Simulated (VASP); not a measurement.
Set up this calculation in VASP 6.6.1, as the native input.

```yaml
Task: single point
Functional: PBE
Potentials_or_basis: VASP PAW PBE potentials, release 64 (Mg)
Cutoff: 520 eV
k_mesh: 9 × 4 × 1
Occupations: gaussian, width 0.1 eV
Spin: no spin polarisation
Dipole_correction: yes
Further_INCAR_settings: ALGO = Normal; EDIFF = 1e-06; NBANDS = 15
```

The structure of Mg lies in POSCAR:

```
Mg
1.0
    3.2034417932      0.0000000000      0.0000000000
   -1.6017208966      7.8153198520      0.0000000000
    0.0000000000      0.0000000000     20.9851131634
Mg
6
Direct
    0.8493879956      0.6987759913      0.1906113143
    0.5210014932      0.0420029864      0.2197581863
    0.1926149907      0.3852299814      0.2489050583
    0.3710660944      0.7414803149      0.3283003664
    0.0426232582      0.0834482649      0.3542380799
    0.7128162912      0.4251093731      0.3805132287
```

The input as run:

INCAR

```
PREC = Accurate
ENCUT = 520
EDIFF = 1E-6
ISMEAR = 0
SIGMA = 0.1
LREAL = False
LASPH = True
NELM = 60
ALGO = Normal
ISIF = 2
LWAVE = False
LCHARG = True
LDIPOL = True
IDIPOL = 3
DIPOL = 0.5 0.5 0.287
GGA = PE
LELF = True
LVHAR = True
LVACPOTAV = True
NBANDS = 15
```

KPOINTS

```
regular mesh
0
Gamma
  9 4 1
```

Potentials or basis: VASP PAW PBE potentials, release 64 (Mg).

The run is started by

```bash
$ cat potpaw_PBE.64/Mg/POTCAR > POTCAR
$ mpirun -np 1 vasp_std > vasp.out
```

Results of the run:

* Largest force: 0.153 eV/Å
* Band gap on the k mesh: zero (bands 6 and 7 overlap by 1.03 eV)

Run time: 3.8 min on 1 thread of Intel(R) Xeon(R) Platinum 8259CL CPU @ 2.50GHz (Skylake/Cascade Lake) (shared host), peak memory 0.54 GiB.
